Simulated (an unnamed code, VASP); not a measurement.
**Ge in VASP and in the unnamed code**

```
CELL_PARAMETERS angstrom
-2.02333 2.02333 7.43857
2.02333 -2.02333 7.43857
2.02333 2.02333 -7.43857
ATOMIC_POSITIONS crystal
Ge 0.08250 0.08250 0.00000
Ge 0.83250 0.33250 0.50000
Ge 0.91750 0.91750 0.00000
Ge 0.66750 0.16750 0.50000
```

Alike in both runs: functional PBE; k mesh 6 × 6 × 6; occupations gaussian, width 0.1 eV; no spin polarisation.

The unnamed code relaxed the structure, and its values are those at the end. VASP's run is a single point on that final structure, the one shown.

```csv
,VASP,unnamed code
version,VASP 6.6.1,unnamed code
potentials or method,"VASP PAW PBE potentials, release 64 (Ge_d)","scalar-relativistic, plane waves, PAW"
plane-wave cutoff (eV),520,420
valence electrons in the cell,56,56
```

```csv
,VASP,unnamed code,unnamed code less VASP
gap on the k mesh at the Fermi level (eV),none,none,-
pressure (GPa),0.1,0.1,+0.07
rms of the force components (eV/Å),0.007,0.004,-0.0026
```

A gap of «none» marks a metal or a gap that the smearing closes.

The k mesh is coarse, so the values compare programs but aren't converged.

Cost of the runs:

- unnamed code: 73 s of wall time on 1 thread of an Intel Xeon at 2.5 GHz (Skylake/Cascade Lake), started by `dft run input.yaml --threads 1 --pin off --max-ram 2560MiB --backend cpu --events-out ev --progress --plain --runs-dir out`.

Each run was timed once on a shared host, so it is rough. The unnamed code's time covers its whole relaxation, of 5 steps. The unnamed code was a development build. These times show the scale of the cost.
